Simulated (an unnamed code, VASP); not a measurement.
# One calculation of TaN, two programs

```
CELL_PARAMETERS angstrom
5.16113 0.00000 0.00000
-2.58056 4.46967 0.00000
0.00000 0.00000 2.89146
ATOMIC_POSITIONS crystal
Ta 0.33333 0.66667 0.50000
Ta 0.66667 0.33333 0.50000
Ta 0.00000 0.00000 0.00000
N 0.39285 0.00000 0.00000
N 0.60715 0.60715 0.00000
N 0.00000 0.39285 0.00000
```

Change from the starting cell: volume scaled by 0.98, PAW files.

Alike in both runs: task electric field gradients; functional PBEsol; k mesh 6 × 6 × 9; occupations fermi-dirac, width 0.01 eV; no spin polarisation.

|  | VASP | unnamed code |
| --- | --- | --- |
| version | VASP 6.6.1 | unnamed code |
| potentials or method | VASP PAW PBE potentials, release 64 (Ta_pv, N) | PAW with the unnamed code's default frozen-core files, scalar-relativistic |
| plane-wave cutoff (eV) | 520 | 420 |
| valence electrons in the cell | 48 | 54 |

|  | VASP | unnamed code | unnamed code less VASP |
| --- | --- | --- | --- |
| pressure (GPa) | 3.9 | 2.9 | -0.93 |
| traceless stress, the component that is largest in VASP (GPa) | -0.77 | -0.57 | +0.202 |
| rms of the force components (eV/Å) | 0.049 | 0.045 | -0.0037 |
| size of Vzz on the site where it differs most (V/Å²) | 187.6 | 147.2 | -40.48 |

VASP's potentials were made for PBE, not for PBEsol. Atom by atom the forces differ by 0.004 eV/Å (rms over components). With one functional, cell and mesh, what is left measures potentials, basis and numerics. VASP's potentials hold 48 valence electrons a cell and the unnamed code's 54, so a difference there can come from the potentials and not from the codes.

Neither program's run includes spin-orbit coupling.

Run times:

|  | VASP | unnamed code |
| --- | --- | --- |
| wall time | not given | 5.5 s |
| run on | 1 core | 2 threads |
| processor | Intel Xeon Platinum 8259CL (Skylake/Cascade Lake) | Arm Neoverse V1 |
| launch command | `mpirun -np 1 vasp_std > vasp.out` | `dft run input.yaml --threads 2 --pin off --max-ram 8192MiB --backend cpu --events-out ev --progress --plain --runs-dir out` |

Each time is that of a single run on a host shared with other jobs, which can slow it. A time includes anything else that the run computed. The unnamed code was a development build. These times show the scale of the cost.
